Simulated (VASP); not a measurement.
# GaSb3 (Pm-3m) in VASP: further runs

The runs below take GaSb3 through relaxation of cell and atoms, with PBE.

All numbers are computed with VASP 6.6.1; they aren't measurements. Logs are shortened: lines on timing, memory, paths and dates and some standing lists are left out, and cuts for length are marked.

## Step 1: The cell of the first run

It takes space group Pm-3m (No. 221, cubic). The conventional cell has a = 5.130 Å, b = 5.130 Å, c = 5.130 Å, α = 90.00°, β = 90.00°, γ = 90.00°. Within 3.4 Å of Ga (site symmetry m-3m) lie 6 Sb at 2.56 Å. Within 3.4 Å of Sb (site symmetry 4/mmm) lie 2 Ga at 2.56 Å.

## Step 2: Relaxation of cell and atoms, PBE, target pressure 45 GPa, at which the enthalpy is minimised

Input file INCAR:

```
SYSTEM = GaSb3
ALGO = Normal
EDIFF = 1E-7
EDIFFG = -0.03
ENCUT = 500
GGA = PE
GGA_COMPAT = .False.
IBRION = 2
ISIF = 3
ISMEAR = 0
LASPH = .True.
LCHARG = .False.
LREAL = .False.
LWAVE = .False.
NELM = 120
NELMIN = 4
NSW = 80
PREC = Accurate
PSTRESS = 450.0
SIGMA = 0.02
```

Input file KPOINTS:

```
k-points
0
Gamma
  5 5 5
  0 0 0
```

Input file POSCAR:

```
GaSb3
1.0
    5.1300000000      0.0000000000      0.0000000000
    0.0000000000      5.1300000000      0.0000000000
    0.0000000000      0.0000000000      5.1300000000
Ga Sb
1 3
Direct
    0.0000000000      0.0000000000      0.0000000000
    0.5000000000      0.0000000000      0.0000000000
    0.0000000000      0.0000000000      0.5000000000
    0.0000000000      0.5000000000      0.0000000000
```

Potentials or basis: VASP PAW PBE potentials, release 64 (Ga_d, Sb).

Run with:

```console
$ cat potpaw_PBE.64/Ga_d/POTCAR potpaw_PBE.64/Sb/POTCAR > POTCAR
$ mpirun -np 1 vasp_std > vasp.out
```

OUTCAR:

```text
SYSTEM = GaSb3
   EDIFF = 1E-7
   EDIFFG = -0.03
   ENCUT = 500
   GGA = PE
   IBRION = 2
   ISIF = 3
   ISMEAR = 0
   LASPH = .True.
   LREAL = .False.
   NELM = 120
   NELMIN = 4
   NSW = 80
   PREC = Accurate
   PSTRESS = 450.0

 ion  position               nearest neighbor table
   1  0.000  0.000  0.000-   2 2.56   3 2.56   4 2.56   3 2.56   4 2.56   2 2.56
   2  0.500  0.000  0.000-   1 2.56   1 2.56   4 3.63   3 3.63   4 3.63   3 3.63   3 3.63   4 3.63
                             3 3.63   4 3.63
   3  0.000  0.000  0.500-   1 2.56   1 2.56   4 3.63   2 3.63   2 3.63   4 3.63   4 3.63   4 3.63
                             2 3.63   2 3.63
   4  0.000  0.500  0.000-   1 2.56   1 2.56   3 3.63   3 3.63   2 3.63   2 3.63   3 3.63   3 3.63
                             2 3.63   2 3.63

  LATTYP: Found a simple cubic cell.
 ALAT       =     5.1300000000

  Lattice vectors:

 A1 = (   5.1300000000,   0.0000000000,   0.0000000000)
 A2 = (   0.0000000000,   5.1300000000,   0.0000000000)
 A3 = (   0.0000000000,   0.0000000000,   5.1300000000)

Analysis of symmetry for initial positions (statically):
=====================================================================
 Subroutine PRICEL returns:
 Original cell was already a primitive cell.

 Routine SETGRP: Setting up the symmetry group for a
 simple cubic supercell.

 Subroutine GETGRP returns: Found 48 space group operations
 (whereof 48 operations were pure point group operations)
 out of a pool of 48 trial point group operations.

The static configuration has the point symmetry O_h .

Analysis of symmetry for dynamics (positions and initial velocities):
=====================================================================
 Subroutine PRICEL returns:
 Original cell was already a primitive cell.

 Routine SETGRP: Setting up the symmetry group for a
 simple cubic supercell.

 Subroutine GETGRP returns: Found 48 space group operations
 (whereof 48 operations were pure point group operations)
 out of a pool of 48 trial point group operations.

The dynamic configuration has the point symmetry O_h .

 Subroutine INISYM returns: Found 48 space group operations
 (whereof 48 operations are pure point group operations),
 and found     1 'primitive' translations

----------------------------------------------------------------------------------------

                                     Primitive cell

  volume of cell :     135.0057

  direct lattice vectors                    reciprocal lattice vectors
     5.130000000  0.000000000  0.000000000     0.194931774  0.000000000  0.000000000
     0.000000000  5.130000000  0.000000000     0.000000000  0.194931774  0.000000000
     0.000000000  0.000000000  5.130000000     0.000000000  0.000000000  0.194931774

  length of vectors
     5.130000000  5.130000000  5.130000000     0.194931774  0.194931774  0.194931774

  position of ions in fractional coordinates (direct lattice)
     0.000000000  0.000000000  0.000000000
     0.500000000  0.000000000  0.000000000
     0.000000000  0.000000000  0.500000000
     0.000000000  0.500000000  0.000000000

  ion indices of the primitive-cell ions
   primitive index   ion index
                 1           1
                 2           2
                 3           3
                 4           4

----------------------------------------------------------------------------------------

 KPOINTS: k-points

Automatic generation of k-mesh.
 Grid dimensions read from file:
 generate k-points for:    5    5    5

 Generating k-lattice:

  Cartesian coordinates                     Fractional coordinates (reciprocal lattice)
     0.038986355  0.000000000  0.000000000     0.200000000  0.000000000  0.000000000
     0.000000000  0.038986355  0.000000000     0.000000000  0.200000000  0.000000000
     0.000000000  0.000000000  0.038986355     0.000000000  0.000000000  0.200000000

  Length of vectors
     0.038986355  0.038986355  0.038986355

  Shift w.r.t. Gamma in fractional coordinates (k-lattice)
     0.000000000  0.000000000  0.000000000

 Subroutine IBZKPT returns following result:
 ===========================================

 Found     10 irreducible k-points:

 Following reciprocal coordinates:
            Coordinates               Weight
  0.000000  0.000000  0.000000      1.000000
  0.200000  0.000000  0.000000      6.000000
  0.400000  0.000000  0.000000      6.000000
  0.200000  0.200000  0.000000     12.000000
  0.400000  0.200000  0.000000     24.000000
  0.400000  0.400000  0.000000     12.000000
  0.200000  0.200000  0.200000      8.000000
  0.400000  0.200000  0.200000     24.000000
  0.400000  0.400000  0.200000     24.000000
  0.400000  0.400000  0.400000      8.000000
   k-points           NKPTS =     10   k-points in BZ     NKDIM =     10   number of bands    NBANDS=     18
   number of dos      NEDOS =    301   number of ions     NIONS =      4
   total plane-waves  NPLWV =  64000
   dimension x,y,z NGX =    40 NGY =   40 NGZ =   40
   dimension x,y,z NGXF=    80 NGYF=   80 NGZF=   80
   ions per type =               1   3
   NGX,Y,Z   is equivalent  to a cutoff of  12.96, 12.96, 12.96 a.u.
   NGXF,Y,Z  is equivalent  to a cutoff of  25.93, 25.93, 25.93 a.u.
 SYSTEM =  GaSb3
   PREC   = accura    normal or accurate (medium, high low for compatibility)
   ISTART =      0    job   : 0-new  1-cont  2-samecut
   ICHARG =      2    charge: 1-file 2-atom 10-const
   ISPIN  =      1    spin polarized calculation?
   LNONCOLLINEAR =      F non collinear calculations
   LSORBIT =      F    spin-orbit coupling
   LASPH  =      T    aspherical Exc in radial PAW
   ENCUT  =  500.0 eV  36.75 Ry    6.06 a.u.   9.35  9.35  9.35*2*pi/ulx,y,z
   NELM   =    120;   NELMIN=  4; NELMDL= -5     # of ELM steps
   EDIFF  = 0.1E-06   stopping-criterion for ELM
   LREAL  =      F    real-space projection
   EDIFFG = -.3E-01   stopping-criterion for IOM
   NSW    =     80    number of steps for IOM
   IBRION =      2    ionic relax: 0-MD 1-quasi-New 2-CG
   NFREE  =      1    steps in history (QN), initial steepest desc. (CG)
   ISIF   =      3    stress and relaxation
   ISYM   =      2    0-nonsym 1-usesym 2-fastsym
   POTIM  = 0.5000    time-step for ionic-motion
   TEBEG  =    0.0;   TEEND  =   0.0 temperature during run
   PSTRESS=  450.0 pullay stress
   NELECT =      28.0000    total number of electrons
   NUPDOWN=      -1.0000    fix difference up-down
   EMIN   =  10.00;   EMAX   =-10.00  energy-range for DOS
   EFERMI =   0.00;   METHOD = LEGACY
   ISMEAR =     0;   SIGMA  =   0.02  broadening in eV -4-tet -1-fermi 0-gaus
   EFERMI_NEDOS =   21; number of points for ismear=-14 and -15
   IALGO  =     38    algorithm
   IMIX   =      4    mixing-type and parameters
     AMIX     =   0.40;   BMIX     =  1.00
     AMIX_MAG =   1.60;   BMIX_MAG =  1.00
  volume/ion in A,a.u.               =      33.75       227.77
  Fermi-wavevector in a.u.,A,eV,Ry     =   0.969044  1.831228 12.776499  0.939046
  Thomas-Fermi vector in A             =   2.099064
   LORBIT       =      0    0 simple, 1 ext, 2 COOP (PROOUT), +10 PAW based schemes
   GGA     = PE    functional components
   LHFCALC =     F    Hartree Fock is set to
   AEXX    =    0.0000 exact exchange contribution
   IVDW    =     0    specifies the selected vdW correction
   LEPSILON=     F    determine dielectric tensor
   LRPA    =     F    only Hartree local field effects (RPA)
 conjugate gradient relaxation of ions
 non-spin polarized calculation
 Gauss-broadening in eV      SIGMA  =   0.02
  energy-cutoff  :      500.00
  volume of cell :      135.01
 maximum number of plane-waves:      3447
 NGX is ok and might be reduce to    40

--------------------------------------- Ionic step        1  -------------------------------------------

 number of electron      28.0000002 magnetization

 Free energy of the ion-electron system (eV)
  ---------------------------------------------------
  ext. energy  EPLUGINS =         0.00000000
  ---------------------------------------------------
  free energy    TOTEN  =       -11.93389468 eV

  energy without entropy =      -11.93172750  energy(sigma->0) =      -11.93281109

 E-fermi :   4.6662     XC(G=0):  -8.5498

 val. band max:        4.6345530260   @ k =   0.2000   0.0000   0.0000
 cond. band min:       4.6690218364   @ k =   0.4000   0.4000   0.2000
 fundamental gap:      0.0344688104
 Fermi energy:         4.6661609751

 k-point     1 :       0.0000    0.0000    0.0000
  band No.  band energies     occupation
      1     -11.1468      2.00000
      2     -11.1468      2.00000
      3     -10.9889      2.00000
      4     -10.9889      2.00000
      5     -10.9889      2.00000
      6      -7.7544      2.00000
[... 10 lines left out ...]
     17       5.5562      0.00000
     18       5.5562      0.00000
[... 224 lines left out ...]
  enthalpy is  TOTEN    =        25.9848565825 eV   P V=       37.9187512596

--------------------------------------- Ionic step        2  -------------------------------------------

 number of electron      28.0000001 magnetization

 E-fermi :  35.8048     XC(G=0): -16.2901

 val. band max:       35.7932761546   @ k =   0.4000   0.2000   0.2000
 cond. band min:      35.8549313737   @ k =   0.2000   0.2000   0.2000
 fundamental gap:      0.0616552191
 Fermi energy:        35.8047594559

 k-point     1 :       0.0000    0.0000    0.0000
  band No.  band energies     occupation
      1       0.5989      2.00000
      2       0.5989      2.00000
      3       1.7259      2.00000
      4       1.7259      2.00000
      5       1.7259      2.00000
      6       5.3736      2.00000
[... 10 lines left out ...]
     17      36.2646      0.00000
     18      36.2646      0.00000
[... 264 lines left out ...]
  enthalpy is  TOTEN    =        21.7042151361 eV   P V=       31.9993967396

--------------------------------------- Ionic step        4  -------------------------------------------

 number of electron      28.0000012 magnetization

 E-fermi :   7.0768     XC(G=0):  -9.5155

 val. band max:        6.9113163438   @ k =   0.2000   0.0000   0.0000
 cond. band min:       7.0798233376   @ k =   0.4000   0.2000   0.0000
 fundamental gap:      0.1685069938
 Fermi energy:         7.0768474307

 k-point     1 :       0.0000    0.0000    0.0000
  band No.  band energies     occupation
      1      -9.6409      2.00000
      2      -9.6409      2.00000
      3      -9.3855      2.00000
      4      -9.3855      2.00000
      5      -9.3855      2.00000
      6      -7.1088      2.00000
[... 10 lines left out ...]
     17       8.1515      0.00000
     18       8.1515      0.00000
[... 344 lines left out ...]
  enthalpy is  TOTEN    =        20.2232811344 eV   P V=       27.2081757457

--------------------------------------- Ionic step        8  -------------------------------------------

 number of electron      28.0000001 magnetization

 Free energy of the ion-electron system (eV)
  ---------------------------------------------------
  ext. energy  EPLUGINS =         0.00000000
  ---------------------------------------------------
  free energy    TOTEN  =        -6.98376741 eV

  energy without entropy =       -6.98164837  energy(sigma->0) =       -6.98270789

 E-fermi :   8.3778     XC(G=0): -10.0019

 val. band max:        8.1658522716   @ k =   0.2000   0.0000   0.0000
 cond. band min:       8.3807812278   @ k =   0.4000   0.2000   0.0000
 fundamental gap:      0.2149289562
 Fermi energy:         8.3778053209

 k-point     1 :       0.0000    0.0000    0.0000
  band No.  band energies     occupation
      1      -8.8253      2.00000
      2      -8.8253      2.00000
      3      -8.5172      2.00000
      4      -8.5172      2.00000
      5      -8.5172      2.00000
      6      -6.7217      2.00000
[... 10 lines left out ...]
     17       9.5829      0.00000
     18       9.5829      0.00000
[... 218 lines left out ...]
  FREE ENERGIE OF THE ION-ELECTRON SYSTEM (eV)
  ---------------------------------------------------
  free  energy   TOTEN  =        -6.9837674144 eV

  energy  without entropy=       -6.9816483654  energy(sigma->0) =       -6.98270789

  enthalpy is  TOTEN    =        20.2232760311 eV   P V=       27.2070434454

 reached required accuracy - stopping structural energy minimisation
```

Run time: 3 min. Hardware: 1 thread of Intel Xeon 8481C, shared host; peak memory 0.27 GiB.

Results:

| Quantity | Value |
| --- | --- |
| Free energy | -6.9838 eV |
| Relaxed volume | 24.22 Å³/atom |
| Relaxed cell | a = 4.593 Å, b = 4.593 Å, c = 4.593 Å, α = 90.00°, β = 90.00°, γ = 90.00° |
| Space group after relaxing (to 0.1 Å) | Pm-3m (No. 221) |
| Energy change on relaxing (the run minimises the enthalpy) | +1237.5 meV/atom |
| Ionic steps | 8 |
| Pressure after relaxing | 44.8 GPa |
| Band gap on the k mesh | zero (bands 14 and 15 overlap by 1.95 eV) |

Step by step:
```
step  energy change (eV)  largest force (eV/Å)  pressure (GPa)  volume (Å³)
   1              0.0000                0.0000            6.53       135.01
   2            172.3347                0.0000         1756.60        30.51
   3              1.6387                0.0000           20.34       113.93
   4              2.5356                0.0000           27.13       107.84
   5              5.2759                0.0000           47.18        95.73
   6              4.9486                0.0000           44.80        96.87
   7              4.9490                0.0000           44.80        96.87
   8              4.9501                0.0000           44.81        96.87
```

Final structure:
```yaml
crystal:
  lattice:
    - [4.59261, 0.00000, 0.00000]
    - [0.00000, 4.59261, 0.00000]
    - [0.00000, 0.00000, 4.59261]
  atoms:
    - { symbol: Ga, position: [0.00000, 0.00000, 0.00000] }
    - { symbol: Sb, position: [0.50000, 0.00000, 0.00000] }
    - { symbol: Sb, position: [0.00000, 0.00000, 0.50000] }
    - { symbol: Sb, position: [0.00000, 0.50000, 0.00000] }
```

Levels at points of the mesh, in eV from the Fermi level:
```
           k point  band 12  band 13  band 14  band 15  band 16  band 17
(0.00, 0.00, 0.00)    -2.49     0.48     0.48     0.48     1.21     1.21
```

Caveat: the cell is relaxed towards a set pressure, so the run minimises the enthalpy, not the energy; the volume moved by over 15 % at a fixed basis, so the end points are rough; spin-orbit coupling is left out, which moves the levels of the heavy elements.

(Continued in part 2 of 2.)

The gap in the log of VASP goes by the Fermi energy; the results here count the filled bands.